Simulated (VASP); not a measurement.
# Pt in VASP: single point with PBE+D3(BJ)

Aim: the single point of Pt with PBE+D3(BJ).

All numbers are computed with VASP 6.6.1; they aren't measurements. Logs are shortened: lines on timing, memory, paths and dates and some standing lists are left out, and cuts for length are marked.

## 1. The cell of the first run

The cell holds a slab with vacuum, 3 atoms: a = 2.778 Å, b = 2.778 Å, c = 28.436 Å, α = 90.00°, β = 90.00°, γ = 120.00°.

## 2. Single point, PBE+D3(BJ)

Input file INCAR:

```
SYSTEM = Pt
  ALGO = Normal
  DIPOL = 0.5 0.5 0.328
  EDIFF = 1E-6
  ENCUT = 400
  GGA = PE
  GGA_COMPAT = .FALSE.
  IDIPOL = 3
  ISIF = 2
  ISMEAR = 1
  IVDW = 12
  LASPH = .TRUE.
  LCHARG = .TRUE.
  LDIPOL = .TRUE.
  LELF = .TRUE.
  LREAL = .FALSE.
  LVACPOTAV = .TRUE.
  LVHAR = .TRUE.
  LWAVE = .FALSE.
  NBANDS = 22
  NELM = 120
  NELMDL = -8
  PREC = Accurate
  SIGMA = 0.1
```

Input file KPOINTS:

```
k-points
0
G
  15 15 1
  0 0 0
```

Input file POSCAR:

```
Pt
1.0
    2.7777574930      0.0000000000      0.0000000000
   -1.3888787465      2.4056085545      0.0000000000
    0.0000000000      0.0000000000     28.4360328561
Pt
3
Direct
    0.0000000000      0.0000000000      0.2461665463
    0.6666666667      0.3333333333      0.3274855704
    0.3333333333      0.6666666667      0.4088655449
```

Potentials or basis: VASP PAW PBE potentials, release 64 (Pt).

Run with:

```console
cat potpaw_PBE.64/Pt/POTCAR > POTCAR
mpirun -np 1 vasp_std > vasp.out
```

OUTCAR:

```text
SYSTEM = Pt
   EDIFF = 1E-6
   ENCUT = 400
   GGA = PE
   ISIF = 2
   ISMEAR = 1
   IVDW = 12
   LASPH = .TRUE.
   LREAL = .FALSE.
   NELM = 120
   NELMDL = -8
   PREC = Accurate
 IVDW          = 12

 ion  position               nearest neighbor table
   1  0.000  0.000  0.246-   2 2.81   2 2.81   2 2.81
   2  0.667  0.333  0.327-   1 2.81   1 2.81   1 2.81   3 2.82   3 2.82   3 2.82
   3  0.333  0.667  0.409-   2 2.82   2 2.82   2 2.82

  LATTYP: Found a hexagonal cell.
 ALAT       =     2.7777574930
 C/A-ratio  =    10.2370465844

  Lattice vectors:

 A1 = (   2.7777574930,   0.0000000000,   0.0000000000)
 A2 = (  -1.3888787465,   2.4056085545,   0.0000000000)
 A3 = (   0.0000000000,   0.0000000000,  28.4360328561)

Analysis of symmetry for initial positions (statically):
=====================================================================
 Subroutine PRICEL returns:
 Original cell was already a primitive cell.

 Routine SETGRP: Setting up the symmetry group for a
 hexagonal supercell.

 Subroutine GETGRP returns: Found  6 space group operations
 (whereof  6 operations were pure point group operations)
 out of a pool of 24 trial point group operations.

The static configuration has the point symmetry C_3v.

Analysis of symmetry for dynamics (positions and initial velocities):
=====================================================================
 Subroutine PRICEL returns:
 Original cell was already a primitive cell.

 Routine SETGRP: Setting up the symmetry group for a
 hexagonal supercell.

 Subroutine GETGRP returns: Found  6 space group operations
 (whereof  6 operations were pure point group operations)
 out of a pool of 24 trial point group operations.

The dynamic configuration has the point symmetry C_3v.

 Subroutine INISYM returns: Found  6 space group operations
 (whereof  6 operations are pure point group operations),
 and found     1 'primitive' translations

----------------------------------------------------------------------------------------

                                     Primitive cell

  volume of cell :     190.0152

  direct lattice vectors                    reciprocal lattice vectors
     2.777757493  0.000000000  0.000000000     0.360002629  0.207847615  0.000000000
    -1.388878747  2.405608555  0.000000000     0.000000000  0.415695229  0.000000000
     0.000000000  0.000000000 28.436032856     0.000000000  0.000000000  0.035166649

  length of vectors
     2.777757493  2.777757493 28.436032856     0.415695229  0.415695229  0.035166649
[... 88 lines left out ...]
   NFREE  =      0    steps in history (QN), initial steepest desc. (CG)
   ISIF   =      2    stress and relaxation
   ISYM   =      2    0-nonsym 1-usesym 2-fastsym
   POTIM  = 0.5000    time-step for ionic-motion
   TEBEG  =    0.0;   TEEND  =   0.0 temperature during run
   PSTRESS=    0.0 pullay stress
   NELECT =      30.0000    total number of electrons
   NUPDOWN=      -1.0000    fix difference up-down
   EMIN   =  10.00;   EMAX   =-10.00  energy-range for DOS
   EFERMI =   0.00;   METHOD = LEGACY
   ISMEAR =     1;   SIGMA  =   0.10  broadening in eV -4-tet -1-fermi 0-gaus
   EFERMI_NEDOS =   21; number of points for ismear=-14 and -15
   IALGO  =     38    algorithm
   IMIX   =      4    mixing-type and parameters
     AMIX     =   0.40;   BMIX     =  1.00
     AMIX_MAG =   1.60;   BMIX_MAG =  1.00
  volume/ion in A,a.u.               =      63.34       427.43
  Fermi-wavevector in a.u.,A,eV,Ry     =   0.884815  1.672058 10.651969  0.782898
  Thomas-Fermi vector in A             =   2.005765
   LORBIT       =      0    0 simple, 1 ext, 2 COOP (PROOUT), +10 PAW based schemes
   GGA     = PE    functional components
   LHFCALC =     F    Hartree Fock is set to
   AEXX    =    0.0000 exact exchange contribution
   IVDW    =    12    specifies the selected vdW correction
   LEPSILON=     F    determine dielectric tensor
   LRPA    =     F    only Hartree local field effects (RPA)
 non-spin polarized calculation
 Methfessel and Paxton  Order N= 1 SIGMA  =   0.10
  energy-cutoff  :      400.00
  volume of cell :      190.02
 maximum number of plane-waves:      3508
 NGX is ok and might be reduce to    18

 dipolmoment           0.000000      0.000000     -0.000729 electrons x Angstroem

 number of electron      30.0000005 magnetization

 dipolmoment           0.000000      0.000000      0.000051 electrons x Angstroem

 Free energy of the ion-electron system (eV)
  ---------------------------------------------------
  ext. energy  EPLUGINS =         0.00000000
  ---------------------------------------------------
  free energy    TOTEN  =       -17.06728675 eV

  energy without entropy =      -17.06127032  energy(sigma->0) =      -17.06528127

 E-fermi :  -1.8606     XC(G=0):  -3.9273

 val. band max:       -1.8906973075   @ k =   0.4000   0.0000   0.0000
 cond. band min:      -1.8511324018   @ k =   0.3333   0.2667   0.0000
 fundamental gap:      0.0395649056
 Fermi energy:        -1.8605830804

 k-point     1 :       0.0000    0.0000    0.0000
  band No.  band energies     occupation
      1     -10.8376      2.00000
      2      -9.1299      2.00000
      3      -8.6541      2.00000
      4      -5.4497      2.00000
      5      -5.2600      2.00000
      6      -5.2600      2.00000
[... 589 lines left out ...]
     21       5.9406      0.00000
     22       7.4834      0.00000

 [... further k-points ...]

------------------------ aborting loop because EDIFF is reached ----------------------------------------

 Edisp (eV)   -1.52573

 E8    (eV) :    -0.7318

  FORCE on cell =-STRESS in cart. coord.  units (eV):
  Direction    XX          YY          ZZ          XY          YZ          ZX
  --------------------------------------------------------------------------------------
  -------------------------------------------------------------------------------------
  Total      -5.05693    -5.05693    -0.22545     0.00000     0.00000     0.00000
  in kB     -42.63921   -42.63921    -1.90092     0.00000     0.00000     0.00000
  external pressure =      -29.06 kB  Pullay stress =        0.00 kB

 VOLUME and BASIS-vectors are now :
 -----------------------------------------------------------------------------
  energy-cutoff  :      400.00
  volume of cell :      190.02
      direct lattice vectors                 reciprocal lattice vectors
     2.777757493  0.000000000  0.000000000     0.360002629  0.207847615  0.000000000
    -1.388878747  2.405608555  0.000000000     0.000000000  0.415695229  0.000000000
     0.000000000  0.000000000 28.436032856     0.000000000  0.000000000  0.035166649

 POSITION                                       TOTAL-FORCE (eV/Angst)
 -----------------------------------------------------------------------------------
      0.00000      0.00000      7.00000         0.000000      0.000000      0.036428
      1.38888      0.80187      9.31239        -0.000000      0.000000      0.011230
     -0.00000      1.60374     11.62651         0.000000      0.000000     -0.047658
 -----------------------------------------------------------------------------------
    total drift:                                0.000000      0.000000      0.000183

  FREE ENERGIE OF THE ION-ELECTRON SYSTEM (eV)
  ---------------------------------------------------
  free  energy   TOTEN  =       -18.5930183418 eV

  energy  without entropy=      -18.5870019105  energy(sigma->0) =      -18.59101286

 vacuum level on the upper side and lower side of the slab         4.020         4.019
```

OSZICAR:

```text
N       E                     dE             d eps       ncg     rms          rms(c)
DAV:   1     0.177540252458E+03    0.17754E+03   -0.10414E+04  1210   0.884E+02
DAV:   2    -0.885077564115E+01   -0.18639E+03   -0.17293E+03  1694   0.199E+02
DAV:   3    -0.180940365246E+02   -0.92433E+01   -0.85619E+01  1486   0.462E+01
DAV:   4    -0.182535345657E+02   -0.15950E+00   -0.15817E+00  1428   0.652E+00
[... 11 lines left out ...]
DAV:  16    -0.170673371960E+02    0.12412E-02   -0.53213E-03  1402   0.483E-01    0.766E-02
DAV:  17    -0.170673608860E+02   -0.23690E-04   -0.75708E-04  1406   0.179E-01    0.871E-02
DAV:  18    -0.170672878572E+02    0.73029E-04   -0.41595E-04  1334   0.135E-01    0.208E-02
DAV:  19    -0.170672858946E+02    0.19626E-05   -0.19354E-05  1346   0.291E-02    0.881E-03
DAV:  20    -0.170672867515E+02   -0.85696E-06   -0.25360E-06   890   0.111E-02
   1 F= -.18593018E+02 E0= -.18591013E+02  d E =-.601643E-02
```

stdout:

```text
POSCAR found type information on POSCAR Pt
 POSCAR found :  1 types and       3 ions
 scaLAPACK will be used
 LDA part: xc-table for (Slater+PW92), standard interpolation
 POSCAR, INCAR and KPOINTS ok, starting setup
 FFT: planning ... GRIDC
 FFT: planning ... GRID_SOFT
 FFT: planning ... GRID
 WAVECAR not read
 entering main loop
 -----------------------------------------------------------------------------
|                                                                             |
|           W    W    AA    RRRRR   N    N  II  N    N   GGGG   !!!           |
|           W    W   A  A   R    R  NN   N  II  NN   N  G    G  !!!           |
|           W    W  A    A  R    R  N N  N  II  N N  N  G       !!!           |
|           W WW W  AAAAAA  RRRRR   N  N N  II  N  N N  G  GGG   !            |
|           WW  WW  A    A  R   R   N   NN  II  N   NN  G    G                |
|           W    W  A    A  R    R  N    N  II  N    N   GGGG   !!!           |
|                                                                             |
|     Did not find any points to average over, which means that no vacuum     |
|     field-free region was found. Please increase the size of  your cell     |
|     in the dimension of the dipole correction to obtain accurate            |
|     workfunction values.                                                    |
|                                                                             |
 -----------------------------------------------------------------------------
```

Run time: 98 s. Hardware: 1 thread of Intel Xeon 8481C, shared host; peak memory 0.26 GiB.

What came out:

- Free energy: -18.5930 eV
- Largest force: 0.048 eV/Å
- Band gap on the k mesh: zero (bands 15 and 16 overlap by 1.29 eV)
- Dispersion energy per atom: -0.509 eV

Forces on the atoms (eV/Å):
```
Pt   0.000  0.000  0.036
Pt   0.000  0.000  0.011
Pt   0.000  0.000 -0.048
```

Levels at points of the mesh, in eV from the Fermi level:
```tsv
k point	band 12	band 13	band 14	band 15	band 16	band 17
(0.00, 0.00, 0.00)	-1.30	-1.30	-0.65	-0.59	-0.59	0.03
```

Caveat: spin-orbit coupling is left out, which moves the levels of the heavy elements.

The gap in the log of VASP goes by the Fermi energy; the results here count the filled bands.